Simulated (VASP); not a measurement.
Write the native input for VASP 6.6.1 that does the following.

| Quantity | Value |
| --- | --- |
| Task | single point |
| Functional | PBE |
| Potentials or basis | VASP PAW PBE potentials, release 64 (Al, Cu) |
| Cutoff | 520 eV |
| k mesh | 12 × 12 × 12 |
| Occupations | gaussian, width 0.15 eV |
| Spin | no spin polarisation |
| Dipole correction | no |
| Further INCAR settings | ALGO = Fast; EDIFF = 1e-06; NBANDS = 26 |

The structure of Al2Cu lies in POSCAR:

```
Al2Cu
1.0
   -2.9354032152      2.9354032152      2.4049931884
    2.9354032152     -2.9354032152      2.4049931884
    2.9354032152      2.9354032152     -2.4049931884
Al Cu
4 2
Direct
    0.1587211842      0.6587211842      0.8174423684
    0.6587211842      0.8412788158      0.5000000000
    0.8412788158      0.3412788158      0.1825576316
    0.3412788158      0.1587211842      0.5000000000
    0.7500000000      0.7500000000      0.0000000000
    0.2500000000      0.2500000000      0.0000000000
```

This cell differs from its parent crystal: strain -0.030 along x and y, -0.015 along z.

These files were run (other wordings do the same):

INCAR

```
PREC = Accurate
ENCUT = 520
EDIFF = 1E-6
ISMEAR = 0
SIGMA = 0.15
LREAL = F
LASPH = T
NELM = 60
ALGO = Fast
ISIF = 2
LWAVE = F
LCHARG = F
GGA = PE
NBANDS = 26
```

KPOINTS

```
regular mesh
0
Gamma
  12 12 12
```

Potentials or basis: VASP PAW PBE potentials, release 64 (Al, Cu).

Launch:

```console
$ cat potpaw_PBE.64/Al/POTCAR potpaw_PBE.64/Cu/POTCAR > POTCAR
$ mpirun -np 1 vasp_std > vasp.out
```

Results of the run:

```
Pressure               : 9.4 GPa
Largest force          : 0.016 eV/Å
Band gap on the k mesh : zero (bands 17 and 18 overlap by 4.44 eV)
```

Caveat: the cell differs from its parent crystal (strain -0.030 along x and y, -0.015 along z); the cell stands under pressure.

Run time: 14 min on 1 thread of Intel Xeon 8259CL (shared host), peak memory 0.42 GiB.
